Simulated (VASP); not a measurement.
Input of a VASP 6.6.1 run:

Contents of POSCAR:

```
ZnGa30O48
1.0
    5.0579508900      2.9202093400      9.0826160100
   -5.0579508900      2.9202093400      9.0826160100
    0.0000000000     -5.8404185800      9.0826160400
Ga O Zn
30 48 1
Direct
    0.4280459900      0.4279477500      0.4280539700
    0.3212798500      0.3214368100      0.3213231900
    0.0721500800      0.0724656400      0.0725319600
    0.1772946400      0.1771135500      0.1775447200
    0.4271520400      0.4239347500      0.9226454900
    0.3240087200      0.3234196600      0.8186457400
    0.0716158000      0.0724364200      0.5732961300
    0.1773859400      0.1776852400      0.6767538300
    0.4236432100      0.9228768400      0.4270509700
    0.3237210200      0.8183277800      0.3239418400
    0.0725748800      0.5728928100      0.0717562300
    0.1780067000      0.6767821000      0.1770981500
    0.4310475600      0.9262151000      0.9257144200
    0.3270153600      0.8257621200      0.8224793600
    0.0648000000      0.5769016900      0.5700851400
    0.1848891900      0.6793929900      0.6728373800
    0.9231354500      0.4271656000      0.4236816400
    0.8184948300      0.3240096600      0.3237804800
    0.5730146500      0.0719902200      0.0723013900
    0.6763931400      0.1772982100      0.1780312200
    0.9257371000      0.4313403900      0.9260590200
    0.8227048300      0.3268426100      0.8260417800
    0.5702577400      0.0646626500      0.5768193500
    0.6728986300      0.1850252900      0.6794064100
    0.9258911200      0.9256974000      0.4312397800
    0.8260256900      0.8225175500      0.3266259600
    0.5768363000      0.5703471000      0.0647980800
    0.6795986900      0.6728193300      0.1849280800
    0.9283961600      0.9282223100      0.9284541100
    0.8216522600      0.8217220400      0.8216797100
    0.3728836300      0.2187749500      0.0338523200
    0.2190103100      0.0338173300      0.3731308500
    0.0338276600      0.3729010200      0.2189629100
    0.1257259300      0.2760700500      0.4713556100
    0.4715039700      0.1259405500      0.2758630600
    0.2759175900      0.4714751600      0.1256873600
    0.3744498100      0.2234594000      0.5259095800
    0.2158452600      0.0309144500      0.8768811300
    0.0346876000      0.3732445100      0.7228967300
    0.1247593300      0.2774929600      0.9722405200
    0.4701873400      0.1248135100      0.7795278700
    0.2756761400      0.4751972100      0.6224920800
    0.3732689600      0.7230816900      0.0348108200
    0.2235682700      0.5259330400      0.3742869600
    0.0306794100      0.8767064800      0.2159458600
    0.1247701000      0.7795940400      0.4700485700
    0.4753032300      0.6224028800      0.2757411100
    0.2774172900      0.9722192300      0.1249628100
    0.3662086000      0.7363578800      0.5171870800
    0.2149917300      0.5266777200      0.8764186500
    0.0261891300      0.8751588900      0.7237930200
    0.1240019900      0.7782594900      0.9737832900
    0.4432304500      0.6247804500      0.8066307300
    0.2755004700      0.9741831800      0.6248864900
    0.8766074500      0.2158135000      0.0307514500
    0.7233038300      0.0351456600      0.3731199000
    0.5259226700      0.3745567000      0.2234749200
    0.6224271900      0.2759018500      0.4753213400
    0.9725668000      0.1248292800      0.2771658300
    0.7796049100      0.4701231600      0.1249615600
    0.8765740400      0.2145199100      0.5263925600
    0.7237916500      0.0262240500      0.8752401400
    0.5170615900      0.3661170500      0.7365943200
    0.6248124200      0.2755411600      0.9741554600
    0.9738423300      0.1237618200      0.7781976200
    0.8061540600      0.4419517500      0.6253194600
    0.8753944800      0.7237566000      0.0261781400
    0.7364266700      0.5174777500      0.3662545800
    0.5267522800      0.8764763900      0.2149344700
    0.6244471700      0.8076393800      0.4434687500
    0.9741795200      0.6248532900      0.2755397200
    0.7783039600      0.9736300100      0.1239824900
    0.8834084800      0.7322443700      0.5132705500
    0.7325157400      0.5133499900      0.8835244000
    0.5131064700      0.8835737800      0.7325915700
    0.6272326500      0.7744642600      0.9739888800
    0.9740101800      0.6272668900      0.7744226000
    0.7743910500      0.9737701800      0.6272702000
    0.6253029400      0.6246437100      0.6246284200
```

INCAR.step1

```
SYSTEM = ZnGa30O48
PREC = Accurate ; ENCUT = 580
ISMEAR = -1 ; SIGMA = 0.01
LREAL = Auto ; LASPH = .True.
NELM = 120 ; NELECT = 694.0
NBANDS = 390 ; GGA = PE
ALGO = Normal ; EDIFF = 1E-5
LWAVE = .True. ; LCHARG = .False.
GGA_COMPAT = .False.
```

File INCAR.step2:

```
SYSTEM = ZnGa30O48
PREC = Accurate ; ENCUT = 580
EDIFF = 1E-6 ; ISMEAR = -1
SIGMA = 0.01 ; LREAL = Auto
LASPH = .True. ; NELM = 120
ALGO = Normal ; ISIF = 2
LWAVE = .False. ; LCHARG = .True.
METAGGA = R2SCAN ; LMIXTAU = .True.
LELF = .True. ; LVHAR = .True.
NELECT = 694.0 ; NBANDS = 390
ISTART = 1 ; GGA_COMPAT = .False.
```

KPOINTS

```
Automatic mesh
0
Gamma
  1 1 1
  0 0 0
```

Potentials or basis: VASP PAW PBE potentials, release 64 (Ga_d, O, Zn).

Command:

```bash
$ cat potpaw_PBE.64/Ga_d/POTCAR potpaw_PBE.64/O/POTCAR potpaw_PBE.64/Zn/POTCAR > POTCAR
$ cp INCAR.step1 INCAR
$ mpirun -np 1 vasp_gam > vasp.out
$ cp INCAR.step2 INCAR
$ mpirun -np 1 vasp_gam > vasp.out
```

Estimate the largest force.

0.280 eV/Å.

Forces on the atoms (eV/Å):
```
Ga  -0.001  0.002 -0.051
Ga   0.000  0.006  0.070
Ga   0.002  0.005  0.048
Ga  -0.002  0.004 -0.054
Ga  -0.005  0.062 -0.042
Ga  -0.031  0.054  0.091
Ga  -0.002  0.016  0.068
Ga  -0.022  0.000 -0.077
Ga   0.078 -0.025 -0.025
Ga   0.047 -0.013  0.098
Ga   0.008  0.009  0.077
Ga   0.005  0.005 -0.084
Ga   0.059  0.005 -0.092
Ga   0.064  0.023  0.056
Ga   0.005 -0.038  0.070
Ga   0.032 -0.013 -0.083
Ga  -0.065 -0.064 -0.062
Ga  -0.028 -0.035  0.089
Ga   0.008 -0.022  0.071
Ga   0.015  0.002 -0.073
Ga  -0.033  0.037 -0.094
Ga  -0.054  0.046  0.029
Ga   0.029  0.014  0.077
Ga  -0.004  0.026 -0.091
Ga  -0.015 -0.040 -0.091
Ga  -0.033 -0.086  0.059
Ga  -0.024  0.018  0.073
Ga  -0.037 -0.013 -0.086
Ga  -0.003  0.006 -0.058
Ga  -0.001  0.002  0.058
O   -0.011  0.008  0.016
O    0.005  0.000  0.004
O   -0.007 -0.007  0.014
O    0.031 -0.004  0.000
O   -0.017  0.019 -0.009
O   -0.010 -0.026  0.000
O   -0.003  0.002 -0.001
O    0.013 -0.003 -0.020
O    0.015 -0.026 -0.004
O    0.009 -0.014  0.002
O   -0.004 -0.004  0.002
O   -0.008  0.002 -0.007
O   -0.032  0.001 -0.011
O   -0.002 -0.004  0.000
O   -0.002  0.001 -0.007
O    0.001  0.004  0.001
O    0.005  0.006 -0.004
O   -0.015  0.003  0.000
O   -0.261  0.047 -0.061
O    0.011 -0.030  0.005
O   -0.005  0.000  0.008
O   -0.013 -0.020  0.003
O   -0.038 -0.051  0.002
O   -0.046 -0.004  0.002
O   -0.005  0.008 -0.002
O    0.014  0.018 -0.025
O    0.001 -0.007 -0.006
O    0.007 -0.009 -0.009
O    0.000 -0.001 -0.001
O    0.008  0.004  0.000
O    0.008  0.025  0.030
O    0.003  0.000  0.001
O    0.093 -0.240 -0.061
O    0.022 -0.042  0.002
O    0.028 -0.006  0.010
O    0.085  0.022  0.021
O    0.001 -0.001  0.002
O    0.189  0.198 -0.059
O   -0.029  0.002  0.011
O   -0.009  0.041 -0.021
O    0.025  0.037 -0.003
O   -0.017  0.029  0.002
O    0.088  0.256  0.068
O    0.178 -0.200  0.059
O   -0.258 -0.049  0.059
O    0.004 -0.007  0.010
O    0.002  0.008  0.003
O   -0.011 -0.001  0.012
Zn  -0.035  0.024 -0.010
```

Caveat: the k points lie up to 0.75 Å⁻¹ apart; the cell carries a net charge on a neutralising background, which shifts energy and pressure; the PAW data sets were made with another functional, which shifts forces and pressure a little.

The r2SCAN single point behind this (79 atoms in its input) took 59 min of wall time on one MPI rank of Intel Xeon Platinum 8375C (Ice Lake). The host was shared with other jobs.
